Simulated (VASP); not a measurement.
# Ta16H3CCl in VASP: further runs

Ta16H3CCl is run at these levels: PBE+D3(BJ); tasks: single point.

Everything below comes from runs of VASP 6.6.1. Logs are shortened: lines on timing, memory, paths and dates and some standing lists are left out, and cuts for length are marked.

### Step 1. The cell of the first run

The cell holds a slab with vacuum, 21 atoms: a = 6.570 Å, b = 6.570 Å, c = 25.075 Å, α = 90.00°, β = 90.00°, γ = 90.00°.

### Step 2. Single point, PBE+D3(BJ)

Input file INCAR:

```
SYSTEM = Ta16H3CCl
  PREC = Accurate
  ENCUT = 520
  EDIFF = 1E-7
  ISMEAR = 0
  SIGMA = 0.1
  LREAL = Auto
  LASPH = .TRUE.
  NELM = 100
  ALGO = Normal
  ISIF = 2
  LWAVE = .FALSE.
  LCHARG = .FALSE.
  LDIPOL = .TRUE.
  IDIPOL = 3
  DIPOL = 0.5 0.5 0.469
  GGA = PE
  IVDW = 12
  NBANDS = 111
```

Input file KPOINTS:

```
regular mesh
0
G
  3 3 1
  0 0 0
```

Input file POSCAR:

```
Ta16H3CCl
1.0
    6.5698933884      0.0000000000      0.0000000000
    0.0000000000      6.5698933884      0.0000000000
    0.0000000000      0.0000000000     25.0752200413
Ta C Cl H
16 1 1 3
Direct
    0.2500000000      0.7500000000      0.3190400717
    0.2500000000      0.2500000000      0.3190400717
    0.7500000000      0.7500000000      0.3190400717
    0.7500000000      0.2500000000      0.3190400717
    0.5000000000      0.5000000000      0.3845419235
    0.5000000000      0.0000000000      0.3845419235
    0.0000000000      0.5000000000      0.3845419235
    0.0000000000      0.0000000000      0.3845419235
    0.7500151414      0.2493636734      0.4507339240
    0.7499857488      0.7525881244      0.4495499501
    0.2500238961      0.2509121405      0.4505633799
    0.2500904535      0.7484599305      0.4484383483
    0.0166237754     -0.0045973851      0.5134832479
   -0.0011835769      0.5106846383      0.5104004542
    0.4835691121     -0.0044779773      0.5134976467
    0.5012202691      0.5103474721      0.5104343226
   -0.2479253280     -0.1496018030      0.6435749907
   -0.2491018464      0.0597174018      0.5919801060
   -0.2498510381     -0.2896261860      0.6198122407
   -0.1073738248     -0.1307792213      0.6664409993
   -0.3857804535     -0.1291582184      0.6674388750
```

Potentials or basis: VASP PAW PBE potentials, release 64 (Ta_pv, C, Cl, H).

Started as:

```bash
cat potpaw_PBE.64/Ta_pv/POTCAR potpaw_PBE.64/C/POTCAR potpaw_PBE.64/Cl/POTCAR potpaw_PBE.64/H/POTCAR > POTCAR
mpirun -np 1 vasp_std > vasp.out
```

OUTCAR:

```text
SYSTEM = Ta16H3CCl
   PREC = Accurate
   ENCUT = 520
   EDIFF = 1E-7
   ISMEAR = 0
   LREAL = Auto
   LASPH = .TRUE.
   NELM = 100
   ISIF = 2
   GGA = PE
   IVDW = 12
 IVDW          = 12

 ion  position               nearest neighbor table
   1  0.250  0.750  0.319-   5 2.84   6 2.84   7 2.84   8 2.84  12 3.24   3 3.28   2 3.28   2 3.28
                             3 3.28
   2  0.250  0.250  0.319-   5 2.84   6 2.84   7 2.84   8 2.84   1 3.28   4 3.28   1 3.28   4 3.28
                            11 3.30
   3  0.750  0.750  0.319-   5 2.84   6 2.84   7 2.84   8 2.84  10 3.27   4 3.28   1 3.28   4 3.28
                             1 3.28
   4  0.750  0.250  0.319-   5 2.84   6 2.84   7 2.84   8 2.84   2 3.28   3 3.28   3 3.28   2 3.28
                             9 3.30
   5  0.500  0.500  0.385-  12 2.82   2 2.84   3 2.84   4 2.84   1 2.84  10 2.85  11 2.85   9 2.86
                            16 3.16   7 3.28   6 3.28   6 3.28   7 3.28
   6  0.500  0.000  0.385-  12 2.83  10 2.83   3 2.84   4 2.84   1 2.84   2 2.84   9 2.85  11 2.86
                            15 3.24   8 3.28   5 3.28   5 3.28   8 3.28
   7  0.000  0.500  0.385-  12 2.82   2 2.84   3 2.84   4 2.84   1 2.84  10 2.85  11 2.85   9 2.86
                            14 3.16   8 3.28   5 3.28   8 3.28   5 3.28
   8  0.000  0.000  0.385-  10 2.83  12 2.83   3 2.84   4 2.84   1 2.84   2 2.84   9 2.85  11 2.86
                            13 3.24   7 3.28   6 3.28   7 3.28   6 3.28
   9  0.750  0.249  0.451-  16 2.80  14 2.80   8 2.85   6 2.85   7 2.86   5 2.86  15 2.88  13 2.89
                            10 3.26  11 3.28  11 3.29   4 3.30  10 3.31
  10  0.750  0.753  0.450-  14 2.74  16 2.74   6 2.83   8 2.83   5 2.85   7 2.85  15 2.86  13 2.86
                             9 3.26   3 3.27  12 3.28  12 3.29   9 3.31
  11  0.250  0.251  0.451-  13 2.77  15 2.77  16 2.81  14 2.81   5 2.85   7 2.85   6 2.86   8 2.86
                            12 3.27   9 3.28   9 3.29   2 3.30  12 3.30
  12  0.250  0.748  0.448-  14 2.75  16 2.75  13 2.76  15 2.77   5 2.82   7 2.82   6 2.83   8 2.83
                             1 3.24  11 3.27  10 3.28  10 3.29  11 3.30
  13  0.017  0.995  0.513-  18 2.66  12 2.76  11 2.77  10 2.86   9 2.89  15 3.07  14 3.19   8 3.24
                            14 3.39  15 3.50
  14  0.999  0.511  0.510-  10 2.74  12 2.75   9 2.80  11 2.81   7 3.16  13 3.19  16 3.27  16 3.30
                            13 3.39
  15  0.484  0.996  0.513-  18 2.67  12 2.77  11 2.77  10 2.86   9 2.88  13 3.07  16 3.19   6 3.24
                            16 3.39  13 3.50
  16  0.501  0.510  0.510-  10 2.74  12 2.75   9 2.80  11 2.81   5 3.16  15 3.19  14 3.27  14 3.30
                            15 3.39
  17  0.752  0.850  0.644-  21 1.09  20 1.09  19 1.10  18 1.89
  18  0.751  0.060  0.592-  17 1.89  13 2.66  15 2.67
  19  0.750  0.710  0.620-  17 1.10
  20  0.893  0.869  0.666-  17 1.09
  21  0.614  0.871  0.667-  17 1.09

  LATTYP: Found a simple tetragonal cell.
 ALAT       =     6.5698933884
 C/A-ratio  =     3.8166859885

  Lattice vectors:

 A1 = (   6.5698933884,   0.0000000000,   0.0000000000)
 A2 = (   0.0000000000,   6.5698933884,   0.0000000000)
 A3 = (   0.0000000000,   0.0000000000,  25.0752200413)

Analysis of symmetry for initial positions (statically):
[... 169 lines left out ...]
   LHFCALC =     F    Hartree Fock is set to
   AEXX    =    0.0000 exact exchange contribution
   IVDW    =    12    specifies the selected vdW correction
   LEPSILON=     F    determine dielectric tensor
   LRPA    =     F    only Hartree local field effects (RPA)
 non-spin polarized calculation
 Gauss-broadening in eV      SIGMA  =   0.10
  energy-cutoff  :      520.00
  volume of cell :     1082.33
 maximum number of plane-waves:     29149
 NGX is ok and might be reduce to    50

 dipolmoment           0.000000      0.000000      0.570692 electrons x Angstroem

 number of electron     189.9999984 magnetization

 dipolmoment           0.000000      0.000000     -0.317821 electrons x Angstroem

 Free energy of the ion-electron system (eV)
  ---------------------------------------------------
  ext. energy  EPLUGINS =         0.00000000
  ---------------------------------------------------
  free energy    TOTEN  =      -196.89303266 eV

  energy without entropy =     -196.79502507  energy(sigma->0) =     -196.84402887

 E-fermi :  -0.4633     XC(G=0):  -4.7194

 val. band max:       -0.5410113236   @ k =   0.0000   0.0000   0.0000
 cond. band min:      -0.4528518449   @ k =   0.0000   0.3333   0.0000
 fundamental gap:      0.0881594787
 Fermi energy:        -0.4633234462

 k-point     1 :       0.0000    0.0000    0.0000
  band No.  band energies     occupation
      1     -35.4541      2.00000
      2     -35.4534      2.00000
      3     -35.4393      2.00000
      4     -35.4370      2.00000
      5     -35.4356      2.00000
      6     -35.4170      2.00000
[... 539 lines left out ...]
    106       0.1116      0.00000
    107       0.2586      0.00000
 [bands above 107 left out]

------------------------ aborting loop because EDIFF is reached ----------------------------------------

 vacuum level on the upper side and lower side of the slab       (xc-potential included)        -0.696         0.615

 Edisp (eV)   -7.05821

 E8    (eV) :    -3.7768

  FORCE on cell =-STRESS in cart. coord.  units (eV):
  Direction    XX          YY          ZZ          XY          YZ          ZX
  --------------------------------------------------------------------------------------
  -------------------------------------------------------------------------------------
  Total     -19.78535   -18.01745    -4.19284    -0.00771    -0.12766    -0.02895
  in kB     -29.28822   -26.67119    -6.20666    -0.01141    -0.18898    -0.04286
  external pressure =      -20.72 kB  Pullay stress =        0.00 kB

 VOLUME and BASIS-vectors are now :
 -----------------------------------------------------------------------------
  energy-cutoff  :      520.00
  volume of cell :     1082.33
      direct lattice vectors                 reciprocal lattice vectors
     6.569893388  0.000000000  0.000000000     0.152209471  0.000000000  0.000000000
     0.000000000  6.569893388  0.000000000     0.000000000  0.152209471  0.000000000
     0.000000000  0.000000000 25.075220041     0.000000000  0.000000000  0.039880009

 POSITION                                       TOTAL-FORCE (eV/Angst)
 -----------------------------------------------------------------------------------
      1.64247      4.92742      8.00000         0.001173      0.025252      0.506224
      1.64247      1.64247      8.00000         0.001338     -0.001033      0.576874
      4.92742      4.92742      8.00000         0.000388      0.002127      0.670866
      4.92742      1.64247      8.00000        -0.000906      0.072208      0.773267
      3.28495      3.28495      9.64247         0.200100     -0.170898     -0.619749
      3.28495      0.00000      9.64247         0.115801      0.122831     -0.669104
[... 13 lines left out ...]
      5.86446      5.71069     16.71115         0.004772      0.002416      0.003973
      4.03536      5.72134     16.73618        -0.009830      0.003159      0.005777
 -----------------------------------------------------------------------------------
    total drift:                               -0.013267     -0.003239     -0.004873

  FREE ENERGIE OF THE ION-ELECTRON SYSTEM (eV)
  ---------------------------------------------------
  free  energy   TOTEN  =      -203.9512427651 eV

  energy  without entropy=     -203.8532351834  energy(sigma->0) =     -203.90223897

 vacuum level on the upper side and lower side of the slab         2.197         3.514
```

Wall time 18 min (1 thread of AMD EPYC 9R45 (Zen 5), shared host); peak memory 1.1 GiB.

Results:

- Free energy: -203.9512 eV
- Largest force: 0.777 eV/Å
- Band gap on the k mesh: zero (bands 95 and 96 overlap by 0.16 eV)
- Dispersion energy per atom: -0.336 eV

Forces on the atoms (eV/Å):
```
Ta   0.001  0.025  0.506
Ta   0.001 -0.001  0.577
Ta   0.000  0.002  0.671
Ta  -0.001  0.072  0.773
Ta   0.200 -0.171 -0.620
Ta   0.116  0.123 -0.669
Ta  -0.197 -0.168 -0.618
Ta  -0.111  0.121 -0.669
Ta   0.001  0.014  0.010
Ta   0.001 -0.004  0.004
Ta   0.001 -0.009  0.006
Ta   0.000  0.017  0.010
Ta   0.023  0.000 -0.016
Ta  -0.014 -0.013  0.009
Ta  -0.018  0.000 -0.011
Ta   0.012 -0.008  0.005
C   -0.007  0.038 -0.042
Cl  -0.003 -0.029  0.073
H   -0.001 -0.014 -0.011
H    0.005  0.002  0.004
H   -0.010  0.003  0.006
```

Levels at points of the mesh, in eV from the Fermi level:
| k point | band 91 | band 92 | band 93 | band 94 | band 95 | band 96 | band 97 | band 98 | band 99 | band 100 |
| --- | --- | --- | --- | --- | --- | --- | --- | --- | --- | --- |
| (0.00, 0.00, 0.00) | -0.14 | -0.08 | -0.08 | 0.13 | 0.17 | 0.21 | 0.22 | 0.34 | 0.38 | 0.38 |

Caveat: spin-orbit coupling is left out, which moves the levels of the heavy elements.

### Step 3. Single point, PBE+D3(BJ)

Input file INCAR:

```
PREC     = Accurate       # precision mode
ENCUT    = 520            # plane-wave cutoff, eV
EDIFF    = 1E-6           # SCF threshold, eV
ISMEAR   = 0              # smearing method
SIGMA    = 0.1            # smearing width, eV
LREAL    = Auto         
LASPH    = T              # aspherical terms in the spheres
NELM     = 100            # most SCF steps
ALGO     = Normal         # electronic algorithm
ISIF     = 2              # what is computed and relaxed
LWAVE    = F              # write WAVECAR
LCHARG   = F              # write CHGCAR
LDIPOL   = T            
IDIPOL   = 3            
DIPOL    = 0.5 0.5 0.469
GGA      = PE             # functional
IVDW     = 12             # dispersion correction
NBANDS   = 111            # bands
```

Input file KPOINTS:

```
Automatic mesh
0
Gamma
  3 3 1
```

POSCAR is that of step 2.

Potentials or basis: VASP PAW PBE potentials, release 64 (Ta_pv, C, Cl, H).

Started as:

```bash
cat potpaw_PBE.64/Ta_pv/POTCAR potpaw_PBE.64/C/POTCAR potpaw_PBE.64/Cl/POTCAR potpaw_PBE.64/H/POTCAR > POTCAR
mpirun -np 1 vasp_std > vasp.out
```

Wall time 17 min (1 thread of AMD EPYC 9R45 (Zen 5), shared host); peak memory 1.1 GiB.

The run converged. Its results:

```yaml
Free_energy: -203.9512 eV
Largest_force: 0.777 eV/Å
Band_gap_on_the_k_mesh: zero (bands 95 and 96 overlap by 0.16 eV)
Dispersion_energy_per_atom: -0.336 eV
```

Forces on the atoms (eV/Å):
```
Ta   0.001  0.025  0.506
Ta   0.001 -0.001  0.577
Ta   0.000  0.002  0.671
Ta  -0.001  0.072  0.773
Ta   0.200 -0.171 -0.620
Ta   0.116  0.123 -0.669
Ta  -0.197 -0.168 -0.618
Ta  -0.111  0.121 -0.669
Ta   0.001  0.014  0.010
Ta   0.001 -0.004  0.004
Ta   0.001 -0.009  0.006
Ta   0.000  0.017  0.010
Ta   0.023  0.000 -0.016
Ta  -0.014 -0.013  0.009
Ta  -0.018  0.000 -0.011
Ta   0.012 -0.008  0.005
C   -0.007  0.038 -0.042
Cl  -0.003 -0.029  0.073
H   -0.001 -0.014 -0.011
H    0.005  0.002  0.004
H   -0.010  0.003  0.006
```

Levels at points of the mesh, in eV from the Fermi level:
| k point | band 91 | band 92 | band 93 | band 94 | band 95 | band 96 | band 97 | band 98 | band 99 | band 100 |
| --- | --- | --- | --- | --- | --- | --- | --- | --- | --- | --- |
| (0.00, 0.00, 0.00) | -0.14 | -0.08 | -0.08 | 0.13 | 0.17 | 0.21 | 0.22 | 0.34 | 0.38 | 0.38 |

Caveat: spin-orbit coupling is left out, which moves the levels of the heavy elements.

The gap in the log of VASP goes by the Fermi energy; the results here count the filled bands.